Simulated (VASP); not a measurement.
Here is a VASP 6.6.1 calculation.

Contents of POSCAR:

```
Li2Se
1.0
    0.0000000000      2.9935210614      2.9935210614
    2.9935210614      0.0000000000      2.9935210614
    2.9935210614      2.9935210614      0.0000000000
Se Li
1 2
Direct
    0.0000000000      0.0000000000      0.0000000000
    0.2500000000      0.2500000000      0.2500000000
    0.7500000000      0.7500000000      0.7500000000
```

File INCAR.step1:

```
SYSTEM = Li2Se
PREC = Accurate ; ENCUT = 650
EDIFF = 1E-5 ; ISMEAR = 0
SIGMA = 0.01 ; LREAL = .False.
LASPH = .True. ; NELM = 120
ALGO = Normal ; ISIF = 2
LWAVE = .True. ; GGA = PE
NBANDS = 13 ; GGA_COMPAT = .False.
```

The input INCAR.step2:

```
SYSTEM = Li2Se
PREC = Accurate ; ENCUT = 650
EDIFF = 1E-6 ; ISMEAR = 0
SIGMA = 0.01 ; LREAL = .False.
LASPH = .True. ; NELM = 120
ALGO = Normal ; ISIF = 2
LWAVE = .False. ; LCHARG = .True.
GGA = PE ; LHFCALC = .True.
AEXX = 0.05 ; HFSCREEN = 0.2078
PRECFOCK = Normal ; LELF = .True.
LVHAR = .True. ; ISTART = 1
NBANDS = 13 ; GGA_COMPAT = .False.
```

Contents of KPOINTS:

```
Automatic mesh
0
Gamma
  4 4 4
  0 0 0
```

Potentials or basis: VASP PAW PBE potentials, release 64 (Se, Li_sv).

Launch:

```sh
$ cat potpaw_PBE.64/Se/POTCAR potpaw_PBE.64/Li_sv/POTCAR > POTCAR
$ cp INCAR.step1 INCAR
$ mpirun -np 1 vasp_std > vasp.out
$ cp INCAR.step2 INCAR
$ mpirun -np 1 vasp_std > vasp.out
```

Problem. Predict the pressure.

Solution. 0.1 GPa.

Problem. What does it give for the band gap on the k mesh?

Solution. 3.13 eV (least direct gap 3.61 eV).

Caveat: the k points lie up to 0.45 Å⁻¹ apart; the structure was generated, so it needn't be the stable form of Li2Se; the PAW data sets were made with another functional, which shifts forces and pressure a little. A k mesh can miss the band edges.

Timing: the VASP run behind this (3 atoms in its input) took 6.7 min of wall time on one MPI rank of Intel Xeon 8259CL. The host was shared with other jobs.
